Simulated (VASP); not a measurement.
# ScF (P4/mmm) in VASP: relaxation of cell and atoms with PBE

Aim: the relaxation of cell and atoms of ScF with PBE.

Everything below comes from runs of VASP 6.6.1. Logs are shortened: lines on timing, memory, paths and dates and some standing lists are left out, and cuts for length are marked.

## Step 1: The cell of the first run

It takes space group P4/mmm (No. 123, tetragonal). Conventional cell: a = 3.492 Å, b = 3.492 Å, c = 2.374 Å, α = 90.00°, β = 90.00°, γ = 90.00°. Sc (site symmetry 4/mmm) has 2 Sc at 2.37 Å and 4 F at 2.47 Å within 3.1 Å. F (site symmetry 4/mmm) has 2 F at 2.37 Å and 4 Sc at 2.47 Å within 3.1 Å.

The cell was generated, and may not be a known phase.

## Step 2: Relaxation of cell and atoms, PBE

Contents of INCAR:

```
SYSTEM = ScF
  ALGO = Normal
  EDIFF = 1E-7
  EDIFFG = -0.08
  ENCUT = 600
  GGA = PE
  GGA_COMPAT = .FALSE.
  IBRION = 2
  ISIF = 3
  ISMEAR = 0
  LASPH = .TRUE.
  LCHARG = .FALSE.
  LREAL = .FALSE.
  LWAVE = .FALSE.
  NELM = 120
  NELMIN = 4
  NSW = 36
  PREC = Accurate
  SIGMA = 0.2
```

Contents of KPOINTS:

```
k-points
0
G
  6 6 8
  0 0 0
```

Contents of POSCAR:

```
ScF
1.0
    3.4924464000      0.0000000000      0.0000000000
    0.0000000000      3.4924464000      0.0000000000
    0.0000000000      0.0000000000      2.3744934300
Sc F
1 1
Direct
    0.0000000000      0.0000000000      0.0000000000
    0.5000000000      0.5000000000      0.0000000000
```

Potentials or basis: VASP PAW PBE potentials, release 64 (Sc_sv, F).

Launch:

```
$ cat potpaw_PBE.64/Sc_sv/POTCAR potpaw_PBE.64/F/POTCAR > POTCAR
$ mpirun -np 1 vasp_std > vasp.out
```

OUTCAR:

```text
SYSTEM = ScF
   EDIFF = 1E-7
   EDIFFG = -0.08
   ENCUT = 600
   GGA = PE
   IBRION = 2
   ISIF = 3
   ISMEAR = 0
   LASPH = .TRUE.
   LREAL = .FALSE.
   NELM = 120
   NELMIN = 4
   NSW = 36
   PREC = Accurate

 ion  position               nearest neighbor table
   1  0.000  0.000  0.000-   2 2.47   2 2.47   2 2.47   2 2.47
   2  0.500  0.500  0.000-   1 2.47   1 2.47   1 2.47   1 2.47

  LATTYP: Found a simple tetragonal cell.
 ALAT       =     3.4924464000
 C/A-ratio  =     0.6798940221

  Lattice vectors:

 A1 = (   3.4924464000,   0.0000000000,   0.0000000000)
 A2 = (   0.0000000000,   3.4924464000,   0.0000000000)
 A3 = (   0.0000000000,   0.0000000000,   2.3744934300)

Analysis of symmetry for initial positions (statically):
=====================================================================
 Subroutine PRICEL returns:
 Original cell was already a primitive cell.

 Routine SETGRP: Setting up the symmetry group for a
 simple tetragonal supercell.

 Subroutine GETGRP returns: Found 16 space group operations
 (whereof 16 operations were pure point group operations)
 out of a pool of 16 trial point group operations.

The static configuration has the point symmetry D_4h.

Analysis of symmetry for dynamics (positions and initial velocities):
=====================================================================
 Subroutine PRICEL returns:
 Original cell was already a primitive cell.

 Routine SETGRP: Setting up the symmetry group for a
 simple tetragonal supercell.

 Subroutine GETGRP returns: Found 16 space group operations
 (whereof 16 operations were pure point group operations)
 out of a pool of 16 trial point group operations.

The dynamic configuration has the point symmetry D_4h.

 Subroutine INISYM returns: Found 16 space group operations
 (whereof 16 operations are pure point group operations),
 and found     1 'primitive' translations

----------------------------------------------------------------------------------------

                                     Primitive cell

  volume of cell :      28.9621

  direct lattice vectors                    reciprocal lattice vectors
     3.492446400  0.000000000  0.000000000     0.286332240  0.000000000  0.000000000
     0.000000000  3.492446400  0.000000000     0.000000000  0.286332240  0.000000000
     0.000000000  0.000000000  2.374493430     0.000000000  0.000000000  0.421142458

  length of vectors
     3.492446400  3.492446400  2.374493430     0.286332240  0.286332240  0.421142458

  position of ions in fractional coordinates (direct lattice)
     0.000000000  0.000000000  0.000000000
     0.500000000  0.500000000  0.000000000

  ion indices of the primitive-cell ions
   primitive index   ion index
                 1           1
                 2           2

----------------------------------------------------------------------------------------

 KPOINTS: k-points

Automatic generation of k-mesh.
 Grid dimensions read from file:
 generate k-points for:    6    6    8

 Generating k-lattice:

  Cartesian coordinates                     Fractional coordinates (reciprocal lattice)
     0.047722040  0.000000000  0.000000000     0.166666667  0.000000000  0.000000000
     0.000000000  0.047722040  0.000000000     0.000000000  0.166666667  0.000000000
     0.000000000  0.000000000  0.052642807     0.000000000  0.000000000  0.125000000

  Length of vectors
     0.047722040  0.047722040  0.052642807

  Shift w.r.t. Gamma in fractional coordinates (k-lattice)
     0.000000000  0.000000000  0.000000000

 Subroutine IBZKPT returns following result:
 ===========================================

 Found     50 irreducible k-points:

 Following reciprocal coordinates:
            Coordinates               Weight
  0.000000  0.000000  0.000000      1.000000
  0.166667  0.000000  0.000000      4.000000
  0.333333  0.000000  0.000000      4.000000
  0.500000  0.000000  0.000000      2.000000
  0.166667  0.166667  0.000000      4.000000
  0.333333  0.166667  0.000000      8.000000
[... 16 lines left out ...]
  0.333333  0.000000  0.250000      8.000000
  0.500000  0.000000  0.250000      4.000000
 [... further k-points ...]
   k-points           NKPTS =     50   k-points in BZ     NKDIM =     50   number of bands    NBANDS=     13
   number of dos      NEDOS =    301   number of ions     NIONS =      2
   total plane-waves  NPLWV =  15680
   dimension x,y,z NGX =    28 NGY =   28 NGZ =   20
   dimension x,y,z NGXF=    56 NGYF=   56 NGZF=   40
   ions per type =               1   1
   NGX,Y,Z   is equivalent  to a cutoff of  13.33, 13.33, 14.00 a.u.
   NGXF,Y,Z  is equivalent  to a cutoff of  26.66, 26.66, 28.01 a.u.
 SYSTEM =  ScF
   PREC   = accura    normal or accurate (medium, high low for compatibility)
   ISTART =      0    job   : 0-new  1-cont  2-samecut
   ICHARG =      2    charge: 1-file 2-atom 10-const
   ISPIN  =      1    spin polarized calculation?
   LNONCOLLINEAR =      F non collinear calculations
   LSORBIT =      F    spin-orbit coupling
   LASPH  =      T    aspherical Exc in radial PAW
   ENCUT  =  600.0 eV  44.10 Ry    6.64 a.u.   6.98  6.98  4.74*2*pi/ulx,y,z
   NELM   =    120;   NELMIN=  4; NELMDL= -5     # of ELM steps
   EDIFF  = 0.1E-06   stopping-criterion for ELM
   LREAL  =      F    real-space projection
   EDIFFG = -.8E-01   stopping-criterion for IOM
   NSW    =     36    number of steps for IOM
   IBRION =      2    ionic relax: 0-MD 1-quasi-New 2-CG
   NFREE  =      1    steps in history (QN), initial steepest desc. (CG)
   ISIF   =      3    stress and relaxation
   ISYM   =      2    0-nonsym 1-usesym 2-fastsym
   POTIM  = 0.5000    time-step for ionic-motion
   TEBEG  =    0.0;   TEEND  =   0.0 temperature during run
   PSTRESS=    0.0 pullay stress
   NELECT =      18.0000    total number of electrons
   NUPDOWN=      -1.0000    fix difference up-down
   EMIN   =  10.00;   EMAX   =-10.00  energy-range for DOS
   EFERMI =   0.00;   METHOD = LEGACY
   ISMEAR =     0;   SIGMA  =   0.20  broadening in eV -4-tet -1-fermi 0-gaus
   EFERMI_NEDOS =   21; number of points for ismear=-14 and -15
   IALGO  =     38    algorithm
   IMIX   =      4    mixing-type and parameters
     AMIX     =   0.40;   BMIX     =  1.00
     AMIX_MAG =   1.60;   BMIX_MAG =  1.00
  volume/ion in A,a.u.               =      14.48        97.72
  Fermi-wavevector in a.u.,A,eV,Ry     =   1.397083  2.640104 26.556404  1.951841
  Thomas-Fermi vector in A             =   2.520374
   LORBIT       =      0    0 simple, 1 ext, 2 COOP (PROOUT), +10 PAW based schemes
   GGA     = PE    functional components
   LHFCALC =     F    Hartree Fock is set to
   AEXX    =    0.0000 exact exchange contribution
   IVDW    =     0    specifies the selected vdW correction
   LEPSILON=     F    determine dielectric tensor
   LRPA    =     F    only Hartree local field effects (RPA)
 conjugate gradient relaxation of ions
 non-spin polarized calculation
 Gauss-broadening in eV      SIGMA  =   0.20
  energy-cutoff  :      600.00
  volume of cell :       28.96
 maximum number of plane-waves:       980
 NGX is ok and might be reduce to    28

--------------------------------------- Ionic step        1  -------------------------------------------

 number of electron      18.0000006 magnetization

 Free energy of the ion-electron system (eV)
  ---------------------------------------------------
  ext. energy  EPLUGINS =         0.00000000
  ---------------------------------------------------
  free energy    TOTEN  =       -10.73746572 eV

  energy without entropy =      -10.70679176  energy(sigma->0) =      -10.72212874

------------------------ aborting loop because EDIFF is reached ----------------------------------------

  FORCE on cell =-STRESS in cart. coord.  units (eV):
  Direction    XX          YY          ZZ          XY          YZ          ZX
  --------------------------------------------------------------------------------------
  -------------------------------------------------------------------------------------
  Total       -2.9027950     -2.9027950      7.9231478      0.0000000      0.0000000      0.0000000
  in kB     -160.5818583   -160.5818583    438.3064576      0.0000000      0.0000000      0.0000000
  external PRESSURE =      39.0475803 kB  Pullay stress =       0.0000000 kB
[... 201 lines left out ...]
  energy  without entropy=      -12.0101712782  energy(sigma->0) =      -12.03019749

--------------------------------------- Ionic step        7  -------------------------------------------

 number of electron      18.0000008 magnetization

 Free energy of the ion-electron system (eV)
  ---------------------------------------------------
  ext. energy  EPLUGINS =         0.00000000
  ---------------------------------------------------
  free energy    TOTEN  =       -12.05350072 eV

  energy without entropy =      -12.01447532  energy(sigma->0) =      -12.03398802

 E-fermi :   5.1356     XC(G=0): -10.1527

 val. band max:        5.0886748206   @ k =   0.5000   0.0000   0.2500
 cond. band min:       5.1451702231   @ k =   0.3333   0.1667   0.5000
 fundamental gap:      0.0564954025
 Fermi energy:         5.1355500132

 k-point     1 :       0.0000    0.0000    0.0000
  band No.  band energies     occupation
      1     -45.0859      2.00000
      2     -23.7027      2.00000
      3     -23.7027      2.00000
      4     -23.4259      2.00000
      5     -21.7780      2.00000
      6      -2.9901      2.00000
      7      -2.9901      2.00000
      8      -2.2249      2.00000
      9       2.0068      2.00000
     10       3.8862      2.00000
     11       6.1298      0.00000
     12       7.3654      0.00000
     13       7.8965      0.00000
[... 353 lines left out ...]
 k-point    24 :       0.5000    0.0000    0.2500
  band No.  band energies     occupation
      1     -45.0300      2.00000
      2     -24.5488      2.00000
      3     -23.6319      2.00000
      4     -23.5619      2.00000
      5     -20.8604      2.00000
      6      -4.4339      2.00000
      7      -3.7170      2.00000
      8      -2.8779      2.00000
      9       5.0887      1.25970
     10       5.6755      0.00013
     11       6.7663      0.00000
     12       7.3973      0.00000
     13       8.9770      0.00000

 [... further k-points ...]
[... 5 lines left out ...]
  --------------------------------------------------------------------------------------
  -------------------------------------------------------------------------------------
  Total        0.0707218      0.0707218     -0.1390255      0.0000000     -0.0000000      0.0000000
  in kB        3.6433223      3.6433223     -7.1620776      0.0000000     -0.0000000      0.0000000
  external PRESSURE =       0.0415223 kB  Pullay stress =       0.0000000 kB
[... 17 lines left out ...]
  FREE ENERGIE OF THE ION-ELECTRON SYSTEM (eV)
  ---------------------------------------------------
  free  energy   TOTEN  =       -12.0535007167 eV

  energy  without entropy=      -12.0144753236  energy(sigma->0) =      -12.03398802

 reached required accuracy - stopping structural energy minimisation
```

It took 1.7 min on 1 thread of Intel Xeon 8481C, shared host; peak memory 0.17 GiB.

Results:

```
Free energy                           : -12.0535 eV
Relaxed volume                        : 15.55 Å³/atom
Relaxed cell                          : a = 3.164 Å, b = 3.164 Å, c = 3.107 Å, α = 90.00°, β = 90.00°, γ = 90.00°
Space group after relaxing (to 0.1 Å) : P4/mmm (No. 123)
Energy gained by relaxing             : 658.0 meV/atom
Ionic steps                           : 7
Pressure after relaxing               : 0.0 GPa
Band gap on the k mesh                : zero (bands 9 and 10 overlap by 1.58 eV)
```

Stress tensor (GPa, compression positive):
```
 0.36  0.00  0.00
 0.00  0.36  0.00
 0.00  0.00 -0.72
```

The path:
```
step  energy change (eV)  largest force (eV/Å)  pressure (GPa)  volume (Å³)
   1              0.0000                0.0000            3.90        28.96
   2             -1.1523                0.0000            2.06        29.84
   3             -1.2964                0.0000            4.26        29.83
   4             -1.3023                0.0000            3.82        29.85
   5             -1.3009                0.0000            3.98        29.84
   6             -1.3128                0.0000           -1.69        31.72
   7             -1.3160                0.0000            0.00        31.10
```

Final structure:
```
Sc F
1.0
     3.16360    0.00000    0.00000
     0.00000    3.16360    0.00000
     0.00000    0.00000    3.10744
Sc F
1 1
Direct
  0.00000 0.00000 0.00000
  0.50000 0.50000 0.00000
```

Caveat: a cell axis changed by over 15 % at a fixed basis, so the end point is rough.

The gap in the log of VASP goes by the Fermi energy; the results here count the filled bands.